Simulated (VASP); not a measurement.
# CmAs (Fm-3m) in VASP: further runs, part 3 of 7

VASP 6.6.1. Earlier steps stand in the parts before.

## 21. Equation of state, PBE, collinear spin, 26.46 Å³/atom (26.46 Å³/atom)

INCAR reads:

```
PREC     = Accurate       # precision mode
ENCUT    = 400            # plane-wave cutoff, eV
EDIFF    = 1E-6           # SCF threshold, eV
ISMEAR   = 0              # smearing method
SIGMA    = 0.05           # smearing width, eV
LREAL    = False          # projectors in reciprocal space
LASPH    = True           # aspherical terms in the spheres
NELM     = 100            # most SCF steps
ALGO     = Normal         # electronic algorithm
ISIF     = 2              # what is computed and relaxed
LWAVE    = False          # write WAVECAR
LCHARG   = False          # write CHGCAR
ISPIN    = 2              # spin polarisation
MAGMOM   = 7 0            # initial moments
LORBIT   = 11             # projections on sites
LMAXMIX  = 6              # l up to which the mixer works
GGA      = PE             # functional
ADDGRID  = False
```

KPOINTS reads:

```
Automatic mesh
0
Gamma
  3 3 3
```

POSCAR reads:

```
CmAs
1.0
    0.0000000000      2.9797147713      2.9797147713
    2.9797147713      0.0000000000      2.9797147713
    2.9797147713      2.9797147713      0.0000000000
Cm As
1 1
Direct
    0.5000000000      0.5000000000      0.5000000000
    0.0000000000      0.0000000000      0.0000000000
```

Potentials or basis: VASP PAW PBE potentials, release 64 (Cm, As).

On the command line:

```console
cat potpaw_PBE.64/Cm/POTCAR potpaw_PBE.64/As/POTCAR > POTCAR
mpirun -np 1 vasp_std > vasp.out
```

Wall time 35 s (1 thread of AMD EPYC 7R13 (Zen 3), shared host); peak memory 0.16 GiB.

These settings weren't tested for convergence.

What came out:

| Property | Result |
| --- | --- |
| Free energy | -24.9157 eV |
| Pressure | -1.4 GPa |
| Band gap on the k mesh | zero (filled and empty bands overlap) |
| Net moment | 7.00 μB per cell |
| Site moments | Cm +6.74; As -0.12 μB |
| Valence electrons inside the program's atomic spheres | Cm 16.12; As 2.85 |

Caveat: the k points lie up to 0.61 Å⁻¹ apart, too coarse for converged energies and pressures of a metal; the magnetic or orbital state may not be the lowest; spin-orbit coupling is left out, which moves the levels of the heavy elements.

## 22. Equation of state, PBE, collinear spin, 24.91 Å³/atom (24.91 Å³/atom)

INCAR, as its differences from that of step 21:

```diff
@@ -1,3 +1,3 @@
 PREC     = Accurate       # precision mode
-ENCUT    = 400            # plane-wave cutoff, eV
+ENCUT    = 460            # plane-wave cutoff, eV
 EDIFF    = 1E-6           # SCF threshold, eV
```

KPOINTS is that of step 21.

POSCAR reads:

```
CmAs
1.0
    0.0000000000      2.9206949319      2.9206949319
    2.9206949319      0.0000000000      2.9206949319
    2.9206949319      2.9206949319      0.0000000000
Cm As
1 1
Direct
    0.5000000000      0.5000000000      0.5000000000
    0.0000000000      0.0000000000      0.0000000000
```

On the command line:

```console
cat potpaw_PBE.64/Cm/POTCAR potpaw_PBE.64/As/POTCAR > POTCAR
mpirun -np 1 vasp_std > vasp.out
```

Run time: 32 s. Hardware: 1 thread of AMD EPYC 7R13 (Zen 3), shared host; peak memory 0.17 GiB.

These settings weren't tested for convergence.

What came out:

| Quantity | Value |
| --- | --- |
| Free energy | -24.9006 eV |
| Pressure | 2.9 GPa |
| Band gap on the k mesh | zero (filled and empty bands overlap) |
| Net moment | 7.00 μB per cell |
| Site moments | Cm +6.73; As -0.11 μB |
| Valence electrons inside the program's atomic spheres | Cm 16.19; As 2.89 |

Caveat: the k points lie up to 0.62 Å⁻¹ apart, too coarse for converged energies and pressures of a metal; the magnetic or orbital state may not be the lowest; spin-orbit coupling is left out, which moves the levels of the heavy elements.

## 23. Equation of state, PBE, collinear spin, 26.46 Å³/atom (26.46 Å³/atom)

INCAR is that of step 22.

KPOINTS is that of step 22.

POSCAR reads:

```
CmAs
1.0
    0.0000000000      2.9797147713      2.9797147713
    2.9797147713      0.0000000000      2.9797147713
    2.9797147713      2.9797147713      0.0000000000
Cm As
1 1
Direct
    0.5000000000      0.5000000000      0.5000000000
    0.0000000000      0.0000000000      0.0000000000
```

On the command line:

```console
cat potpaw_PBE.64/Cm/POTCAR potpaw_PBE.64/As/POTCAR > POTCAR
mpirun -np 1 vasp_std > vasp.out
```

Wall time 45 s (1 thread of AMD EPYC 7R13 (Zen 3), shared host); peak memory 0.17 GiB.

No test shows these settings to be converged.

What came out:

```yaml
Free_energy: -24.9134 eV
Pressure: -1.6 GPa
Band_gap_on_the_k_mesh: zero (filled and empty bands overlap)
Net_moment: 7.00 μB per cell
Site_moments: Cm +6.74; As -0.12 μB
Valence_electrons_inside_the_program's_atomic_spheres: Cm 16.12; As 2.85
```

Caveat: the k points lie up to 0.61 Å⁻¹ apart, too coarse for converged energies and pressures of a metal; the magnetic or orbital state may not be the lowest; spin-orbit coupling is left out, which moves the levels of the heavy elements.

## 24. Equation of state, PBE, collinear spin, 24.91 Å³/atom (24.91 Å³/atom)

INCAR, as its differences from that of step 23:

```diff
@@ -1,3 +1,3 @@
 PREC     = Accurate       # precision mode
-ENCUT    = 460            # plane-wave cutoff, eV
+ENCUT    = 520            # plane-wave cutoff, eV
 EDIFF    = 1E-6           # SCF threshold, eV
```

KPOINTS is that of step 23.

POSCAR reads:

```
CmAs
1.0
    0.0000000000      2.9206949319      2.9206949319
    2.9206949319      0.0000000000      2.9206949319
    2.9206949319      2.9206949319      0.0000000000
Cm As
1 1
Direct
    0.5000000000      0.5000000000      0.5000000000
    0.0000000000      0.0000000000      0.0000000000
```

Potentials or basis: VASP PAW PBE potentials, release 64 (Cm, As).

On the command line:

```console
cat potpaw_PBE.64/Cm/POTCAR potpaw_PBE.64/As/POTCAR > POTCAR
mpirun -np 1 vasp_std > vasp.out
```

Run time: 39 s. Hardware: 1 thread of AMD EPYC 7R13 (Zen 3), shared host; peak memory 0.19 GiB.

No test shows these settings to be converged.

What came out:

* Free energy: -24.9019 eV
* Pressure: 3.0 GPa
* Band gap on the k mesh: zero (filled and empty bands overlap)
* Net moment: 7.00 μB per cell
* Site moments: Cm +6.73; As -0.11 μB
* Valence electrons inside the program's atomic spheres: Cm 16.19; As 2.89

Caveat: the k points lie up to 0.62 Å⁻¹ apart, too coarse for converged energies and pressures of a metal; the magnetic or orbital state may not be the lowest; spin-orbit coupling is left out, which moves the levels of the heavy elements.

## 25. Equation of state, PBE, collinear spin, 26.46 Å³/atom (26.46 Å³/atom)

INCAR is that of step 24.

KPOINTS is that of step 24.

POSCAR reads:

```
CmAs
1.0
    0.0000000000      2.9797147713      2.9797147713
    2.9797147713      0.0000000000      2.9797147713
    2.9797147713      2.9797147713      0.0000000000
Cm As
1 1
Direct
    0.5000000000      0.5000000000      0.5000000000
    0.0000000000      0.0000000000      0.0000000000
```

On the command line:

```console
cat potpaw_PBE.64/Cm/POTCAR potpaw_PBE.64/As/POTCAR > POTCAR
mpirun -np 1 vasp_std > vasp.out
```

It took 44 s on 1 thread of AMD EPYC 7R13 (Zen 3), shared host; peak memory 0.19 GiB.

These settings weren't tested for convergence.

What came out:

```
Free energy                                           : -24.9152 eV
Pressure                                              : -1.5 GPa
Band gap on the k mesh                                : zero (filled and empty bands overlap)
Net moment                                            : 7.00 μB per cell
Site moments                                          : Cm +6.74; As -0.12 μB
Valence electrons inside the program's atomic spheres : Cm 16.11; As 2.85
```

Caveat: the k points lie up to 0.61 Å⁻¹ apart, too coarse for converged energies and pressures of a metal; the magnetic or orbital state may not be the lowest; spin-orbit coupling is left out, which moves the levels of the heavy elements.

## 26. Equation of state, PBE, collinear spin, 24.91 Å³/atom (24.91 Å³/atom)

INCAR, as its differences from that of step 25:

```diff
@@ -1,3 +1,3 @@
 PREC     = Accurate       # precision mode
-ENCUT    = 520            # plane-wave cutoff, eV
+ENCUT    = 650            # plane-wave cutoff, eV
 EDIFF    = 1E-6           # SCF threshold, eV
```

KPOINTS is that of step 25.

POSCAR reads:

```
CmAs
1.0
    0.0000000000      2.9206949319      2.9206949319
    2.9206949319      0.0000000000      2.9206949319
    2.9206949319      2.9206949319      0.0000000000
Cm As
1 1
Direct
    0.5000000000      0.5000000000      0.5000000000
    0.0000000000      0.0000000000      0.0000000000
```

On the command line:

```console
cat potpaw_PBE.64/Cm/POTCAR potpaw_PBE.64/As/POTCAR > POTCAR
mpirun -np 1 vasp_std > vasp.out
```

Run time: 61 s. Hardware: 1 thread of AMD EPYC 7R13 (Zen 3), shared host; peak memory 0.23 GiB.

These settings weren't tested for convergence.

What came out:

* Free energy: -24.9033 eV
* Pressure: 3.3 GPa
* Band gap on the k mesh: zero (filled and empty bands overlap)
* Net moment: 7.00 μB per cell
* Site moments: Cm +6.73; As -0.11 μB
* Valence electrons inside the program's atomic spheres: Cm 16.19; As 2.89

Caveat: the k points lie up to 0.62 Å⁻¹ apart, too coarse for converged energies and pressures of a metal; the magnetic or orbital state may not be the lowest; spin-orbit coupling is left out, which moves the levels of the heavy elements.

## 27. Equation of state, PBE, collinear spin, 26.46 Å³/atom (26.46 Å³/atom)

INCAR is that of step 26.

KPOINTS is that of step 26.

POSCAR reads:

```
CmAs
1.0
    0.0000000000      2.9797147713      2.9797147713
    2.9797147713      0.0000000000      2.9797147713
    2.9797147713      2.9797147713      0.0000000000
Cm As
1 1
Direct
    0.5000000000      0.5000000000      0.5000000000
    0.0000000000      0.0000000000      0.0000000000
```

Potentials or basis: VASP PAW PBE potentials, release 64 (Cm, As).

On the command line:

```console
cat potpaw_PBE.64/Cm/POTCAR potpaw_PBE.64/As/POTCAR > POTCAR
mpirun -np 1 vasp_std > vasp.out
```

It took 56 s on 1 thread of AMD EPYC 7R13 (Zen 3), shared host; peak memory 0.23 GiB.

No test shows these settings to be converged.

What came out:

| Property | Result |
| --- | --- |
| Free energy | -24.9164 eV |
| Pressure | -1.6 GPa |
| Band gap on the k mesh | zero (filled and empty bands overlap) |
| Net moment | 7.00 μB per cell |
| Site moments | Cm +6.74; As -0.12 μB |
| Valence electrons inside the program's atomic spheres | Cm 16.11; As 2.85 |

Caveat: the k points lie up to 0.61 Å⁻¹ apart, too coarse for converged energies and pressures of a metal; the magnetic or orbital state may not be the lowest; spin-orbit coupling is left out, which moves the levels of the heavy elements.

## 28. Equation of state, PBE, collinear spin, 24.91 Å³/atom (24.91 Å³/atom)

INCAR, as its differences from that of step 27:

```diff
@@ -1,3 +1,3 @@
 PREC     = Accurate       # precision mode
-ENCUT    = 650            # plane-wave cutoff, eV
+ENCUT    = 280            # plane-wave cutoff, eV
 EDIFF    = 1E-6           # SCF threshold, eV
```

KPOINTS reads:

```
Automatic mesh
0
Gamma
  5 5 5
```

POSCAR reads:

```
CmAs
1.0
    0.0000000000      2.9206949319      2.9206949319
    2.9206949319      0.0000000000      2.9206949319
    2.9206949319      2.9206949319      0.0000000000
Cm As
1 1
Direct
    0.5000000000      0.5000000000      0.5000000000
    0.0000000000      0.0000000000      0.0000000000
```

On the command line:

```console
cat potpaw_PBE.64/Cm/POTCAR potpaw_PBE.64/As/POTCAR > POTCAR
mpirun -np 1 vasp_std > vasp.out
```

It took 51 s on 1 thread of AMD EPYC 7R13 (Zen 3), shared host; peak memory 0.13 GiB.

No test shows these settings to be converged.

Results:

| Quantity | Value |
| --- | --- |
| Free energy | -24.9919 eV |
| Net moment | 6.90 μB per cell |
| Site moments | Cm +6.70; As -0.10 μB |
| Valence electrons inside the program's atomic spheres | Cm 16.20; As 2.88 |

Caveat: the k points lie up to 0.37 Å⁻¹ apart; the cutoff is under 1.25 times the usual one of these potentials, so pressure, stress and relaxed cells hold a basis-set (Pulay) error; the magnetic or orbital state may not be the lowest; spin-orbit coupling is left out, which moves the levels of the heavy elements.

## 29. Equation of state, PBE, collinear spin, 26.46 Å³/atom (26.46 Å³/atom)

INCAR is that of step 28.

KPOINTS is that of step 28.

POSCAR reads:

```
CmAs
1.0
    0.0000000000      2.9797147713      2.9797147713
    2.9797147713      0.0000000000      2.9797147713
    2.9797147713      2.9797147713      0.0000000000
Cm As
1 1
Direct
    0.5000000000      0.5000000000      0.5000000000
    0.0000000000      0.0000000000      0.0000000000
```

On the command line:

```console
cat potpaw_PBE.64/Cm/POTCAR potpaw_PBE.64/As/POTCAR > POTCAR
mpirun -np 1 vasp_std > vasp.out
```

Run time: 59 s. Hardware: 1 thread of AMD EPYC 7R13 (Zen 3), shared host; peak memory 0.13 GiB.

These settings weren't tested for convergence.

What came out:

| Item | Value |
| --- | --- |
| Free energy | -25.0056 eV |
| Band gap on the k mesh | zero (filled and empty bands overlap) |
| Net moment | 7.00 μB per cell |
| Site moments | Cm +6.73; As -0.08 μB |
| Valence electrons inside the program's atomic spheres | Cm 16.13; As 2.85 |

Caveat: the k points lie up to 0.37 Å⁻¹ apart, too coarse for converged energies and pressures of a metal; the cutoff is under 1.25 times the usual one of these potentials, so pressure, stress and relaxed cells hold a basis-set (Pulay) error; the magnetic or orbital state may not be the lowest; spin-orbit coupling is left out, which moves the levels of the heavy elements.

## 30. Equation of state, PBE, collinear spin, 24.91 Å³/atom (24.91 Å³/atom)

INCAR, as its differences from that of step 29:

```diff
@@ -1,3 +1,3 @@
 PREC     = Accurate       # precision mode
-ENCUT    = 280            # plane-wave cutoff, eV
+ENCUT    = 340            # plane-wave cutoff, eV
 EDIFF    = 1E-6           # SCF threshold, eV
```

KPOINTS is that of step 29.

POSCAR reads:

```
CmAs
1.0
    0.0000000000      2.9206949319      2.9206949319
    2.9206949319      0.0000000000      2.9206949319
    2.9206949319      2.9206949319      0.0000000000
Cm As
1 1
Direct
    0.5000000000      0.5000000000      0.5000000000
    0.0000000000      0.0000000000      0.0000000000
```

Potentials or basis: VASP PAW PBE potentials, release 64 (Cm, As).

On the command line:

```console
cat potpaw_PBE.64/Cm/POTCAR potpaw_PBE.64/As/POTCAR > POTCAR
mpirun -np 1 vasp_std > vasp.out
```

Wall time 71 s (1 thread of AMD EPYC 7R13 (Zen 3), shared host); peak memory 0.16 GiB.

No test shows these settings to be converged.

Results:

```yaml
Free_energy: -25.0259 eV
Pressure: 2.5 GPa
Net_moment: 6.90 μB per cell
Site_moments: Cm +6.71; As -0.10 μB
Valence_electrons_inside_the_program's_atomic_spheres: Cm 16.19; As 2.88
```

Caveat: the k points lie up to 0.37 Å⁻¹ apart; the magnetic or orbital state may not be the lowest; spin-orbit coupling is left out, which moves the levels of the heavy elements.

## 31. Equation of state, PBE, collinear spin, 26.46 Å³/atom (26.46 Å³/atom)

INCAR is that of step 30.

KPOINTS is that of step 30.

POSCAR reads:

```
CmAs
1.0
    0.0000000000      2.9797147713      2.9797147713
    2.9797147713      0.0000000000      2.9797147713
    2.9797147713      2.9797147713      0.0000000000
Cm As
1 1
Direct
    0.5000000000      0.5000000000      0.5000000000
    0.0000000000      0.0000000000      0.0000000000
```

On the command line:

```console
cat potpaw_PBE.64/Cm/POTCAR potpaw_PBE.64/As/POTCAR > POTCAR
mpirun -np 1 vasp_std > vasp.out
```

Wall time 69 s (1 thread of AMD EPYC 7R13 (Zen 3), shared host); peak memory 0.16 GiB.

No test shows these settings to be converged.

What came out:

```yaml
Free_energy: -25.0394 eV
Pressure: -1.2 GPa
Band_gap_on_the_k_mesh: zero (filled and empty bands overlap)
Net_moment: 7.00 μB per cell
Site_moments: Cm +6.74; As -0.08 μB
Valence_electrons_inside_the_program's_atomic_spheres: Cm 16.11; As 2.85
```

Caveat: the k points lie up to 0.37 Å⁻¹ apart, too coarse for converged energies and pressures of a metal; the magnetic or orbital state may not be the lowest; spin-orbit coupling is left out, which moves the levels of the heavy elements.

## 32. Equation of state, PBE, collinear spin, 24.91 Å³/atom (24.91 Å³/atom)

INCAR, as its differences from that of step 31:

```diff
@@ -1,3 +1,3 @@
 PREC     = Accurate       # precision mode
-ENCUT    = 340            # plane-wave cutoff, eV
+ENCUT    = 400            # plane-wave cutoff, eV
 EDIFF    = 1E-6           # SCF threshold, eV
```

KPOINTS is that of step 31.

POSCAR reads:

```
CmAs
1.0
    0.0000000000      2.9206949319      2.9206949319
    2.9206949319      0.0000000000      2.9206949319
    2.9206949319      2.9206949319      0.0000000000
Cm As
1 1
Direct
    0.5000000000      0.5000000000      0.5000000000
    0.0000000000      0.0000000000      0.0000000000
```

On the command line:

```console
cat potpaw_PBE.64/Cm/POTCAR potpaw_PBE.64/As/POTCAR > POTCAR
mpirun -np 1 vasp_std > vasp.out
```

It took 51 s on 1 thread of AMD EPYC 7R13 (Zen 3), shared host; peak memory 0.16 GiB.

No test shows these settings to be converged.

Results:

* Free energy: -25.0289 eV
* Pressure: 2.7 GPa
* Net moment: 6.90 μB per cell
* Site moments: Cm +6.71; As -0.10 μB
* Valence electrons inside the program's atomic spheres: Cm 16.19; As 2.88

Caveat: the k points lie up to 0.37 Å⁻¹ apart; the magnetic or orbital state may not be the lowest; spin-orbit coupling is left out, which moves the levels of the heavy elements.

## 33. Equation of state, PBE, collinear spin, 26.46 Å³/atom (26.46 Å³/atom)

INCAR is that of step 32.

KPOINTS is that of step 32.

POSCAR reads:

```
CmAs
1.0
    0.0000000000      2.9797147713      2.9797147713
    2.9797147713      0.0000000000      2.9797147713
    2.9797147713      2.9797147713      0.0000000000
Cm As
1 1
Direct
    0.5000000000      0.5000000000      0.5000000000
    0.0000000000      0.0000000000      0.0000000000
```

Potentials or basis: VASP PAW PBE potentials, release 64 (Cm, As).

On the command line:

```console
cat potpaw_PBE.64/Cm/POTCAR potpaw_PBE.64/As/POTCAR > POTCAR
mpirun -np 1 vasp_std > vasp.out
```

Wall time 58 s (1 thread of AMD EPYC 7R13 (Zen 3), shared host); peak memory 0.16 GiB.

No test shows these settings to be converged.

Results:

```yaml
Free_energy: -25.0422 eV
Pressure: -1.0 GPa
Band_gap_on_the_k_mesh: zero (filled and empty bands overlap)
Net_moment: 7.00 μB per cell
Site_moments: Cm +6.74; As -0.08 μB
Valence_electrons_inside_the_program's_atomic_spheres: Cm 16.11; As 2.85
```

Caveat: the k points lie up to 0.37 Å⁻¹ apart, too coarse for converged energies and pressures of a metal; the magnetic or orbital state may not be the lowest; spin-orbit coupling is left out, which moves the levels of the heavy elements.

## 34. Equation of state, PBE, collinear spin, 24.91 Å³/atom (24.91 Å³/atom)

INCAR, as its differences from that of step 33:

```diff
@@ -1,3 +1,3 @@
 PREC     = Accurate       # precision mode
-ENCUT    = 400            # plane-wave cutoff, eV
+ENCUT    = 280            # plane-wave cutoff, eV
 EDIFF    = 1E-6           # SCF threshold, eV
```

KPOINTS reads:

```
Automatic mesh
0
Gamma
  6 6 6
```

POSCAR reads:

```
CmAs
1.0
    0.0000000000      2.9206949319      2.9206949319
    2.9206949319      0.0000000000      2.9206949319
    2.9206949319      2.9206949319      0.0000000000
Cm As
1 1
Direct
    0.5000000000      0.5000000000      0.5000000000
    0.0000000000      0.0000000000      0.0000000000
```

On the command line:

```console
cat potpaw_PBE.64/Cm/POTCAR potpaw_PBE.64/As/POTCAR > POTCAR
mpirun -np 1 vasp_std > vasp.out
```

Run time: 39 s. Hardware: 1 thread of AMD EPYC 7R13 (Zen 3), shared host; peak memory 0.13 GiB.

These settings weren't tested for convergence.

What came out:

```yaml
Free_energy: -25.0057 eV
Net_moment: 6.93 μB per cell
Site_moments: Cm +6.71; As -0.10 μB
Valence_electrons_inside_the_program's_atomic_spheres: Cm 16.20; As 2.88
```

Caveat: the cutoff is under 1.25 times the usual one of these potentials, so pressure, stress and relaxed cells hold a basis-set (Pulay) error; the magnetic or orbital state may not be the lowest; spin-orbit coupling is left out, which moves the levels of the heavy elements.

## 35. Equation of state, PBE, collinear spin, 26.46 Å³/atom (26.46 Å³/atom)

INCAR is that of step 34.

KPOINTS is that of step 34.

POSCAR reads:

```
CmAs
1.0
    0.0000000000      2.9797147713      2.9797147713
    2.9797147713      0.0000000000      2.9797147713
    2.9797147713      2.9797147713      0.0000000000
Cm As
1 1
Direct
    0.5000000000      0.5000000000      0.5000000000
    0.0000000000      0.0000000000      0.0000000000
```

On the command line:

```console
cat potpaw_PBE.64/Cm/POTCAR potpaw_PBE.64/As/POTCAR > POTCAR
mpirun -np 1 vasp_std > vasp.out
```

Run time: 46 s. Hardware: 1 thread of AMD EPYC 7R13 (Zen 3), shared host; peak memory 0.13 GiB.

These settings weren't tested for convergence.

What came out:

```
Free energy                                           : -25.0208 eV
Band gap on the k mesh                                : zero (filled and empty bands overlap)
Net moment                                            : 6.97 μB per cell
Site moments                                          : Cm +6.73; As -0.09 μB
Valence electrons inside the program's atomic spheres : Cm 16.13; As 2.85
```

Caveat: the cutoff is under 1.25 times the usual one of these potentials, so pressure, stress and relaxed cells hold a basis-set (Pulay) error; the magnetic or orbital state may not be the lowest; spin-orbit coupling is left out, which moves the levels of the heavy elements.

(Part 3 of 7 ends here.)
